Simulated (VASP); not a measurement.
# SiGe (R-3m) in VASP: notebook

SiGe is run at these levels: r2SCAN, PBEsol; tasks: single point.

All numbers are computed with VASP 6.6.1; they aren't measurements. Logs are shortened: lines on timing, memory, paths and dates and some standing lists are left out, and cuts for length are marked.

### Step 1. The cell of the first run

The structure is trigonal, space group R-3m (No. 166). Conventional cell: a = 3.925 Å, b = 3.925 Å, c = 19.232 Å, α = 90.00°, β = 90.00°, γ = 120.00°. Within 3.2 Å of Si (site symmetry 3m) lie 3 Si at 2.39 Å and 1 Ge at 2.40 Å. Ge (site symmetry 3m) has 1 Si at 2.40 Å and 3 Ge at 2.42 Å within 3.2 Å.

### Step 2. Single point, r2SCAN

Input file POSCAR:

```
SiGe
1.0
    1.9627184944      1.1331760511      6.4105976080
   -1.9627184944      1.1331760511      6.4105976080
    0.0000000000     -2.2663521022      6.4105976080
Si Ge
2 2
Direct
    0.1861189418      0.1861189418      0.1861189418
    0.8138810582      0.8138810582      0.8138810582
    0.6889769731      0.6889769731      0.6889769731
    0.3110230269      0.3110230269      0.3110230269
```

Input file INCAR.step1:

```
ALGO = Normal ; EDIFF = 1E-5
ENCUT = 550 ; GGA = PE
GGA_COMPAT = False ; ISMEAR = 0
LASPH = True ; LCHARG = False
LREAL = False ; LWAVE = True
NBANDS = 26 ; NELM = 120
PREC = Accurate ; SIGMA = 0.01
```

Input file INCAR.step2:

```
ALGO = Normal ; EDIFF = 1E-6
ENCUT = 550 ; GGA_COMPAT = False
ISIF = 2 ; ISMEAR = 0
ISTART = 1 ; LASPH = True
LCHARG = True ; LELF = True
LMIXTAU = True ; LREAL = False
LVHAR = True ; LWAVE = False
METAGGA = R2SCAN ; NBANDS = 26
NELM = 120 ; PREC = Accurate
SIGMA = 0.01
```

Input file KPOINTS:

```
k-points
0
Gamma
  4 4 4
```

Potentials or basis: VASP PAW PBE potentials, release 64 (Si, Ge_d).

Started as:

```
cat potpaw_PBE.64/Si/POTCAR potpaw_PBE.64/Ge_d/POTCAR > POTCAR
cp INCAR.step1 INCAR
mpirun -np 1 vasp_std > vasp.out
cp INCAR.step2 INCAR
mpirun -np 1 vasp_std > vasp.out
```

OUTCAR:

```text
EDIFF = 1E-6
   ENCUT = 550
   ISIF = 2
   ISMEAR = 0
   ISTART = 1
   LASPH = True
   LREAL = False
   METAGGA = R2SCAN
   NELM = 120
   PREC = Accurate

 ion  position               nearest neighbor table
   1  0.186  0.186  0.186-   2 2.39   2 2.39   2 2.39   4 2.40
   2  0.814  0.814  0.814-   1 2.39   1 2.39   1 2.39   3 2.40
   3  0.689  0.689  0.689-   2 2.40   4 2.42   4 2.42   4 2.42
   4  0.311  0.311  0.311-   1 2.40   3 2.42   3 2.42   3 2.42

  LATTYP: Found a trigonal (rhomboedric) cell.
 ALAT       =     6.7994200887
 COS(alpha) =     0.8333511668

  Lattice vectors:

 A1 = (   1.9627184944,   1.1331760511,   6.4105976080)
 A2 = (  -1.9627184944,   1.1331760511,   6.4105976080)
 A3 = (   0.0000000000,  -2.2663521022,   6.4105976080)

Analysis of symmetry for initial positions (statically):
=====================================================================
 Subroutine PRICEL returns:
 Original cell was already a primitive cell.

 Routine SETGRP: Setting up the symmetry group for a
 trigonal (rhombohedral) supercell.

 Subroutine GETGRP returns: Found 12 space group operations
 (whereof 12 operations were pure point group operations)
 out of a pool of 12 trial point group operations.

The static configuration has the point symmetry D_3d.

Analysis of symmetry for dynamics (positions and initial velocities):
=====================================================================
 Subroutine PRICEL returns:
 Original cell was already a primitive cell.

 Routine SETGRP: Setting up the symmetry group for a
 trigonal (rhombohedral) supercell.

 Subroutine GETGRP returns: Found 12 space group operations
 (whereof 12 operations were pure point group operations)
 out of a pool of 12 trial point group operations.

The dynamic configuration has the point symmetry D_3d.

 Subroutine INISYM returns: Found 12 space group operations
 (whereof 12 operations are pure point group operations),
 and found     1 'primitive' translations

----------------------------------------------------------------------------------------

                                     Primitive cell

  volume of cell :      85.5471

  direct lattice vectors                    reciprocal lattice vectors
     1.962718494  1.133176051  6.410597608     0.254748708  0.147079235  0.051997232
    -1.962718494  1.133176051  6.410597608    -0.254748708  0.147079235  0.051997232
     0.000000000 -2.266352102  6.410597608     0.000000000 -0.294158470  0.051997232

  length of vectors
     6.799420089  6.799420089  6.799420089     0.298718794  0.298718794  0.298718794

  position of ions in fractional coordinates (direct lattice)
     0.186118942  0.186118942  0.186118942
     0.813881058  0.813881058  0.813881058
     0.688976973  0.688976973  0.688976973
     0.311023027  0.311023027  0.311023027

  ion indices of the primitive-cell ions
   primitive index   ion index
                 1           1
                 2           2
                 3           3
                 4           4

----------------------------------------------------------------------------------------

 KPOINTS: k-points

Automatic generation of k-mesh.
 Grid dimensions read from file:
 generate k-points for:    4    4    4

 Generating k-lattice:

  Cartesian coordinates                     Fractional coordinates (reciprocal lattice)
     0.063687177  0.036769809  0.012999308     0.250000000 -0.000000000  0.000000000
    -0.063687177  0.036769809  0.012999308    -0.000000000  0.250000000  0.000000000
     0.000000000 -0.073539617  0.012999308     0.000000000  0.000000000  0.250000000

  Length of vectors
     0.074679698  0.074679698  0.074679698

  Shift w.r.t. Gamma in fractional coordinates (k-lattice)
     0.000000000  0.000000000  0.000000000

 Subroutine IBZKPT returns following result:
 ===========================================

 Found     13 irreducible k-points:

 Following reciprocal coordinates:
            Coordinates               Weight
  0.000000  0.000000  0.000000      1.000000
  0.250000  0.000000 -0.000000      6.000000
  0.500000  0.000000 -0.000000      3.000000
  0.250000  0.250000  0.000000      6.000000
  0.500000  0.250000  0.000000     12.000000
 -0.250000  0.250000  0.000000      6.000000
  0.500000  0.500000  0.000000      3.000000
  0.250000  0.250000  0.250000      2.000000
  0.500000  0.250000  0.250000      6.000000
 -0.250000  0.250000  0.250000      6.000000
  0.500000  0.500000  0.250000      6.000000
 -0.250000  0.500000  0.250000      6.000000
  0.500000  0.500000  0.500000      1.000000
   k-points           NKPTS =     13   k-points in BZ     NKDIM =     13   number of bands    NBANDS=     26
   number of dos      NEDOS =    301   number of ions     NIONS =      4
   total plane-waves  NPLWV = 157464
   dimension x,y,z NGX =    54 NGY =   54 NGZ =   54
   dimension x,y,z NGXF=   108 NGYF=  108 NGZF=  108
   ions per type =               2   2
   NGX,Y,Z   is equivalent  to a cutoff of  13.20, 13.20, 13.20 a.u.
   NGXF,Y,Z  is equivalent  to a cutoff of  26.41, 26.41, 26.41 a.u.
 SYSTEM =  unknown system
   PREC   = accura    normal or accurate (medium, high low for compatibility)
   ISTART =      1    job   : 0-new  1-cont  2-samecut
   ICHARG =      0    charge: 1-file 2-atom 10-const
   ISPIN  =      1    spin polarized calculation?
   LNONCOLLINEAR =      F non collinear calculations
   LSORBIT =      F    spin-orbit coupling
   LASPH  =      T    aspherical Exc in radial PAW
   ENCUT  =  550.0 eV  40.42 Ry    6.36 a.u.  13.00 13.00 13.00*2*pi/ulx,y,z
   NELM   =    120;   NELMIN=  2; NELMDL=  0     # of ELM steps
   EDIFF  = 0.1E-05   stopping-criterion for ELM
   LREAL  =      F    real-space projection
   EDIFFG = 0.1E-04   stopping-criterion for IOM
   NSW    =      0    number of steps for IOM
   IBRION =     -1    ionic relax: 0-MD 1-quasi-New 2-CG
   NFREE  =      0    steps in history (QN), initial steepest desc. (CG)
   ISIF   =      2    stress and relaxation
   ISYM   =      2    0-nonsym 1-usesym 2-fastsym
   POTIM  = 0.5000    time-step for ionic-motion
   TEBEG  =    0.0;   TEEND  =   0.0 temperature during run
   PSTRESS=    0.0 pullay stress
   NELECT =      36.0000    total number of electrons
   NUPDOWN=      -1.0000    fix difference up-down
   EMIN   =  10.00;   EMAX   =-10.00  energy-range for DOS
   EFERMI =   0.00;   METHOD = LEGACY
   ISMEAR =     0;   SIGMA  =   0.01  broadening in eV -4-tet -1-fermi 0-gaus
   EFERMI_NEDOS =   21; number of points for ismear=-14 and -15
   IALGO  =     38    algorithm
   IMIX   =      4    mixing-type and parameters
     AMIX     =   0.40;   BMIX     =  1.00
     AMIX_MAG =   1.60;   BMIX_MAG =  1.00
  volume/ion in A,a.u.               =      21.39       144.33
  Fermi-wavevector in a.u.,A,eV,Ry     =   1.226800  2.318317 20.477305  1.505039
  Thomas-Fermi vector in A             =   2.361788
   LORBIT       =      0    0 simple, 1 ext, 2 COOP (PROOUT), +10 PAW based schemes
   METAGGA = R2SCAN    functional components
   LHFCALC =     F    Hartree Fock is set to
   AEXX    =    0.0000 exact exchange contribution
   IVDW    =     0    specifies the selected vdW correction
   LEPSILON=     F    determine dielectric tensor
   LRPA    =     F    only Hartree local field effects (RPA)
 non-spin polarized calculation
 Gauss-broadening in eV      SIGMA  =   0.01
  energy-cutoff  :      550.00
  volume of cell :       85.55
 maximum number of plane-waves:      2547
 NGX is ok and might be reduce to    54

 number of electron      36.0000000 magnetization

 Free energy of the ion-electron system (eV)
  ---------------------------------------------------
  ext. energy  EPLUGINS =         0.00000000
  ---------------------------------------------------
  free energy    TOTEN  =       -45.02711066 eV

  energy without entropy =      -45.02711066  energy(sigma->0) =      -45.02711066

 E-fermi :   5.4082     XC(G=0): -10.3477

 val. band max:        5.3367804170   @ k =   0.0000   0.0000   0.0000
 cond. band min:       6.1085867982   @ k =   0.5000   0.5000   0.0000
 fundamental gap:      0.7718063812
 Fermi energy:         5.4081595823

 k-point     1 :       0.0000    0.0000    0.0000
  band No.  band energies     occupation
      1     -19.9440      2.00000
      2     -19.9440      2.00000
      3     -19.8579      2.00000
      4     -19.8579      2.00000
      5     -19.7887      2.00000
      6     -19.7882      2.00000
[... 18 lines left out ...]
     25       9.0850      0.00000
     26      12.9605      0.00000

 k-point     2 :       0.2500    0.0000   -0.0000
  band No.  band energies     occupation
      1     -19.9538      2.00000
      2     -19.9403      2.00000
      3     -19.8515      2.00000
      4     -19.8223      2.00000
      5     -19.8085      2.00000
      6     -19.7572      2.00000
[... 18 lines left out ...]
     25      11.1513      0.00000
     26      12.3155      0.00000

 k-point     3 :       0.5000    0.0000   -0.0000
  band No.  band energies     occupation
      1     -19.9575      2.00000
      2     -19.9119      2.00000
      3     -19.8722      2.00000
      4     -19.8406      2.00000
      5     -19.7856      2.00000
      6     -19.7214      2.00000
[... 18 lines left out ...]
     25      11.4623      0.00000
     26      11.9034      0.00000

 k-point     4 :       0.2500    0.2500    0.0000
  band No.  band energies     occupation
      1     -19.9538      2.00000
      2     -19.9403      2.00000
      3     -19.8515      2.00000
      4     -19.8223      2.00000
      5     -19.8085      2.00000
      6     -19.7572      2.00000
[... 18 lines left out ...]
     25      11.4163      0.00000
     26      12.0009      0.00000

 k-point     5 :       0.5000    0.2500    0.0000
  band No.  band energies     occupation
      1     -19.9722      2.00000
      2     -19.9078      2.00000
      3     -19.8671      2.00000
      4     -19.8049      2.00000
      5     -19.7805      2.00000
      6     -19.7500      2.00000
[... 18 lines left out ...]
     25      11.8963      0.00000
     26      13.0293      0.00000

 k-point     6 :      -0.2500    0.2500    0.0000
  band No.  band energies     occupation
      1     -19.9722      2.00000
      2     -19.9078      2.00000
      3     -19.8672      2.00000
      4     -19.8049      2.00000
      5     -19.7805      2.00000
      6     -19.7500      2.00000
[... 18 lines left out ...]
     25      10.9532      0.00000
     26      11.3626      0.00000

 k-point     7 :       0.5000    0.5000    0.0000
  band No.  band energies     occupation
      1     -19.9575      2.00000
      2     -19.9119      2.00000
      3     -19.8721      2.00000
      4     -19.8406      2.00000
      5     -19.7856      2.00000
      6     -19.7214      2.00000
[... 18 lines left out ...]
     25      15.5932      0.00000
     26      15.5953      0.00000

 k-point     8 :       0.2500    0.2500    0.2500
  band No.  band energies     occupation
      1     -19.9440      2.00000
      2     -19.9440      2.00000
      3     -19.8579      2.00000
      4     -19.8579      2.00000
      5     -19.7888      2.00000
      6     -19.7880      2.00000
[... 18 lines left out ...]
     25       9.5617      0.00000
     26      13.2913      0.00000

 k-point     9 :       0.5000    0.2500    0.2500
  band No.  band energies     occupation
      1     -19.9538      2.00000
      2     -19.9403      2.00000
      3     -19.8515      2.00000
      4     -19.8223      2.00000
      5     -19.8084      2.00000
      6     -19.7573      2.00000
[... 18 lines left out ...]
     25      11.3503      0.00000
     26      11.7504      0.00000

 k-point    10 :      -0.2500    0.2500    0.2500
  band No.  band energies     occupation
      1     -19.9575      2.00000
      2     -19.9119      2.00000
      3     -19.8722      2.00000
      4     -19.8406      2.00000
      5     -19.7856      2.00000
      6     -19.7214      2.00000
[... 18 lines left out ...]
     25      13.7751      0.00000
     26      14.0682      0.00000

 k-point    11 :       0.5000    0.5000    0.2500
  band No.  band energies     occupation
      1     -19.9538      2.00000
      2     -19.9403      2.00000
      3     -19.8514      2.00000
      4     -19.8223      2.00000
      5     -19.8084      2.00000
      6     -19.7573      2.00000
[... 18 lines left out ...]
     25      11.5199      0.00000
     26      12.0882      0.00000

 k-point    12 :      -0.2500    0.5000    0.2500
  band No.  band energies     occupation
      1     -19.9722      2.00000
      2     -19.9078      2.00000
      3     -19.8670      2.00000
      4     -19.8050      2.00000
      5     -19.7805      2.00000
      6     -19.7500      2.00000
[... 18 lines left out ...]
     25      11.8680      0.00000
     26      12.0908      0.00000

 k-point    13 :       0.5000    0.5000    0.5000
  band No.  band energies     occupation
      1     -19.9440      2.00000
      2     -19.9440      2.00000
      3     -19.8579      2.00000
      4     -19.8579      2.00000
      5     -19.7889      2.00000
      6     -19.7879      2.00000
[... 18 lines left out ...]
     25      11.7272      0.00000
     26      12.2198      0.00000

------------------------ aborting loop because EDIFF is reached ----------------------------------------

  FORCE on cell =-STRESS in cart. coord.  units (eV):
  Direction    XX          YY          ZZ          XY          YZ          ZX
  --------------------------------------------------------------------------------------
  -------------------------------------------------------------------------------------
  Total        0.3005138      0.3005138     -0.4428258      0.0000000     -0.0000000     -0.0000000
  in kB        5.6282049      5.6282049     -8.2935099      0.0000000     -0.0000000     -0.0000000
  external PRESSURE =       0.9876333 kB  Pullay stress =       0.0000000 kB

 VOLUME and BASIS-vectors are now :
 -----------------------------------------------------------------------------
  energy-cutoff  :      550.00
  volume of cell :       85.55
      direct lattice vectors                 reciprocal lattice vectors
     1.962718494  1.133176051  6.410597608     0.254748708  0.147079235  0.051997232
    -1.962718494  1.133176051  6.410597608    -0.254748708  0.147079235  0.051997232
     0.000000000 -2.266352102  6.410597608     0.000000000 -0.294158470  0.051997232

 POSITION                                       TOTAL-FORCE (eV/Angst)
 -----------------------------------------------------------------------------------
      0.00000      0.00000      3.57940         0.000000     -0.000000     -0.025110
      0.00000      0.00000     15.65239         0.000000      0.000000      0.025110
      0.00000      0.00000     13.25026         0.000000      0.000000      0.013134
      0.00000      0.00000      5.98153         0.000000     -0.000000     -0.013134
 -----------------------------------------------------------------------------------
    total drift:                               -0.000000      0.000000     -0.000000

  FREE ENERGIE OF THE ION-ELECTRON SYSTEM (eV)
  ---------------------------------------------------
  free  energy   TOTEN  =       -45.0271106634 eV

  energy  without entropy=      -45.0271106634  energy(sigma->0) =      -45.02711066
```

It took 6.5 min on 1 thread of Intel Xeon (Emerald Rapids), shared host; peak memory 0.43 GiB.

What came out:

* Free energy: -45.0271 eV
* Pressure: 0.1 GPa
* Largest force: 0.025 eV/Å
* Band gap on the k mesh: 0.77 eV (least direct gap 0.80 eV)

Forces on the atoms (eV/Å):
```
Si   0.000  0.000 -0.025
Si   0.000  0.000  0.025
Ge   0.000  0.000  0.013
Ge   0.000  0.000 -0.013
```

Levels at points of the mesh, in eV from the valence-band top:
```
           k point  band 15  band 16  band 17  band 18  band 19  band 20  band 21  band 22
(0.00, 0.00, 0.00)    -1.59    -0.11     0.00     0.00     0.80     2.14     2.50     2.50
(0.50, 0.00, 0.00)    -3.95    -3.82    -2.74    -2.32     1.24     2.03     4.44     4.91
(0.50, 0.50, 0.00)    -3.26    -3.22    -1.49    -1.45     0.77     0.83     1.04     3.65
(0.50, 0.50, 0.50)    -1.32    -1.32    -0.65    -0.65     1.54     1.62     3.26     3.26
```

Caveat: the k points lie up to 0.47 Å⁻¹ apart; semilocal functionals underestimate gaps, and a narrow one can read as zero; the PAW data sets were made with another functional, which shifts forces and pressure a little. A k mesh can miss the band edges.

### Step 3. Single point, PBEsol

Input file INCAR:

```
SYSTEM = SiGe
PREC = Accurate
ENCUT = 500
EDIFF = 1E-6
ISMEAR = 0
SIGMA = 0.01
LREAL = .False.
LASPH = .True.
NELM = 120
ALGO = Normal
ISIF = 2
LWAVE = .False.
LCHARG = .False.
GGA = PS
NBANDS = 26
GGA_COMPAT = .False.
```

Input file KPOINTS:

```
regular mesh
0
Gamma
  4 4 4
  0 0 0
```

POSCAR is that of step 2.

Potentials or basis: VASP PAW PBE potentials, release 64 (Si, Ge_d).

Started as:

```
cat potpaw_PBE.64/Si/POTCAR potpaw_PBE.64/Ge_d/POTCAR > POTCAR
mpirun -np 1 vasp_std > vasp.out
```

It took 86 s on 1 thread of Intel Xeon (Emerald Rapids), shared host; peak memory 0.34 GiB.

It converged, with:

```
Free energy            : -21.0782 eV
Pressure               : -0.1 GPa
Largest force          : 0.027 eV/Å
Band gap on the k mesh : 0.44 eV
```

Forces in eV/Å, atoms in the order of the input:
```
Si   0.000  0.000 -0.027
Si   0.000  0.000  0.027
Ge   0.000  0.000  0.014
Ge   0.000  0.000 -0.014
```

Stress tensor (GPa, compression positive):
```
 0.42  0.00  0.00
 0.00  0.42  0.00
 0.00  0.00 -1.16
```

Levels at points of the mesh, in eV from the valence-band top:
```
           k point  band 15  band 16  band 17  band 18  band 19  band 20  band 21  band 22
(0.00, 0.00, 0.00)    -1.50    -0.11     0.00     0.00     0.44     1.64     2.28     2.28
(0.50, 0.00, 0.00)    -3.85    -3.71    -2.61    -2.23     0.92     1.68     4.03     4.48
(0.50, 0.50, 0.00)    -3.11    -3.09    -1.42    -1.37     0.46     0.52     0.68     3.36
(0.50, 0.50, 0.50)    -1.24    -1.24    -0.62    -0.62     1.16     1.25     2.98     2.98
```

Caveat: the k points lie up to 0.47 Å⁻¹ apart; semilocal functionals underestimate gaps, and a narrow one can read as zero; the PAW data sets were made with another functional, which shifts forces and pressure a little. A k mesh can miss the band edges.
